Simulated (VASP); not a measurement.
# Ta (Im-3m) in VASP: further runs, part 2 of 2

VASP 6.6.1. The steps go on from the part before.

### 3 Single point, PBEsol

File INCAR:

```
PREC     = Accurate       # precision mode
ENCUT    = 500            # plane-wave cutoff, eV
EDIFF    = 1E-6           # SCF threshold, eV
ISMEAR   = 0              # smearing method
SIGMA    = 0.1            # smearing width, eV
LREAL    = F              # projectors in reciprocal space
LASPH    = T              # aspherical terms in the spheres
NELM     = 120            # most SCF steps
ALGO     = Normal         # electronic algorithm
ISIF     = 2              # what is computed and relaxed
LWAVE    = F              # write WAVECAR
LCHARG   = F              # write CHGCAR
GGA      = PS             # functional
NBANDS   = 12             # bands
GGA_COMPAT= F
```

File KPOINTS:

```
Automatic mesh
0
Gamma
  18 18 18
```

File POSCAR:

```
Ta
1.0
   -1.6402096504      1.6402096504      1.6402096504
    1.6402096504     -1.6402096504      1.6402096504
    1.6402096504      1.6402096504     -1.6402096504
Ta
1
Direct
    0.0000000000      0.0000000000      0.0000000000
```

Potentials or basis: VASP PAW PBE potentials, release 64 (Ta_pv).

The run is started by

```bash
$ cat potpaw_PBE.64/Ta_pv/POTCAR > POTCAR
$ mpirun -np 1 vasp_std > vasp.out
```

OUTCAR:

```text
PREC = Accurate
   ENCUT = 500
   EDIFF = 1E-6
   ISMEAR = 0
   LREAL = F
   LASPH = T
   NELM = 120
   ISIF = 2
   GGA = PS

 ion  position               nearest neighbor table
   1  0.000  0.000  0.000-

  LATTYP: Found a body centered cubic cell.
 ALAT       =     3.2804193008

  Lattice vectors:

 A1 = (  -1.6402096504,   1.6402096504,   1.6402096504)
 A2 = (   1.6402096504,  -1.6402096504,   1.6402096504)
 A3 = (   1.6402096504,   1.6402096504,  -1.6402096504)

Analysis of symmetry for initial positions (statically):
=====================================================================
 Subroutine PRICEL returns:
 Original cell was already a primitive cell.

 Routine SETGRP: Setting up the symmetry group for a
 body centered cubic supercell.

 Subroutine GETGRP returns: Found 48 space group operations
 (whereof 48 operations were pure point group operations)
 out of a pool of 48 trial point group operations.

The static configuration has the point symmetry O_h .

[... 167 lines left out ...]
  band No.  band energies     occupation
      1     -27.4568      2.00000
      2     -27.4568      2.00000
      3     -27.4568      2.00000
      4      -2.5222      2.00000
      5       6.2060      0.00000
      6       6.2060      0.00000
      7       6.2060      0.00000
      8       9.5484      0.00000
      9       9.5484      0.00000
     10      20.6211      0.00000
     11      20.6211      0.00000
     12      20.6211      0.00000
[... 331 lines left out ...]
 k-point    24 :       0.3889    0.1111    0.0000
  band No.  band energies     occupation
      1     -28.6406      2.00000
      2     -27.8979      2.00000
      3     -27.5209      2.00000
      4       1.4133      2.00000
      5       3.9994      2.00000
      6       6.2135      0.00000
      7       9.3057      0.00000
      8      10.6411      0.00000
      9      13.5916      0.00000
     10      17.2577      0.00000
     11      18.6489      0.00000
     12      20.2388      0.00000

 [... further k-points ...]

------------------------ aborting loop because EDIFF is reached ----------------------------------------

  FORCE on cell =-STRESS in cart. coord.  units (eV):
  Direction    XX          YY          ZZ          XY          YZ          ZX
  --------------------------------------------------------------------------------------
  -------------------------------------------------------------------------------------
  Total        0.0210818      0.0210818      0.0210818     -0.0000000      0.0000000      0.0000000
  in kB        1.9136398      1.9136398      1.9136398     -0.0000000      0.0000000      0.0000000
  external PRESSURE =       1.9136398 kB  Pullay stress =       0.0000000 kB

 VOLUME and BASIS-vectors are now :
 -----------------------------------------------------------------------------
  energy-cutoff  :      500.00
  volume of cell :       17.65
      direct lattice vectors                 reciprocal lattice vectors
    -1.640209650  1.640209650  1.640209650     0.000000000  0.304839079  0.304839079
     1.640209650 -1.640209650  1.640209650     0.304839079  0.000000000  0.304839079
     1.640209650  1.640209650 -1.640209650     0.304839079  0.304839079  0.000000000

 POSITION                                       TOTAL-FORCE (eV/Angst)
 -----------------------------------------------------------------------------------
      0.00000      0.00000      0.00000         0.000000      0.000000      0.000000
 -----------------------------------------------------------------------------------
    total drift:                                0.000000      0.000000      0.000000

  FREE ENERGIE OF THE ION-ELECTRON SYSTEM (eV)
  ---------------------------------------------------
  free  energy   TOTEN  =       -12.5552872626 eV

  energy  without entropy=      -12.5493430922  energy(sigma->0) =      -12.55231518
```

OSZICAR:

```text
N       E                     dE             d eps       ncg     rms          rms(c)
DAV:   1     0.583976558348E+02    0.58398E+02   -0.59749E+03  4696   0.855E+02
DAV:   2    -0.120669279476E+02   -0.70465E+02   -0.68715E+02  5232   0.241E+02
DAV:   3    -0.130485312120E+02   -0.98160E+00   -0.96977E+00  5620   0.269E+01
DAV:   4    -0.130510033605E+02   -0.24721E-02   -0.24720E-02  5144   0.151E+00
DAV:   5    -0.130510105955E+02   -0.72350E-05   -0.72353E-05  5596   0.782E-02    0.143E+01
DAV:   6    -0.126715111847E+02    0.37950E+00   -0.29628E-01  5540   0.577E+00    0.699E+00
DAV:   7    -0.125568715896E+02    0.11464E+00   -0.26361E-01  5412   0.502E+00    0.374E-01
DAV:   8    -0.125553374261E+02    0.15342E-02   -0.72674E-03  5012   0.764E-01    0.136E-01
DAV:   9    -0.125552906539E+02    0.46772E-04   -0.13595E-04  5396   0.125E-01    0.234E-02
DAV:  10    -0.125552874017E+02    0.32522E-05   -0.32902E-06  5228   0.196E-02    0.319E-03
DAV:  11    -0.125552872626E+02    0.13913E-06   -0.98954E-08  2800   0.345E-03
   1 F= -.12555287E+02 E0= -.12552315E+02  d E =-.594417E-02
```

Wall time 21 s (1 thread of Intel Xeon 8481C, shared host); peak memory 0.17 GiB.

Results:

| Quantity | Value |
| --- | --- |
| Free energy | -12.5553 eV |
| Pressure | 0.2 GPa |
| Band gap on the k mesh | zero (an odd number of electrons rules out a gap without spin polarisation) |

Caveat: the PAW data sets were made with another functional, which shifts forces and pressure a little; spin-orbit coupling is left out, which moves the levels of the heavy elements.
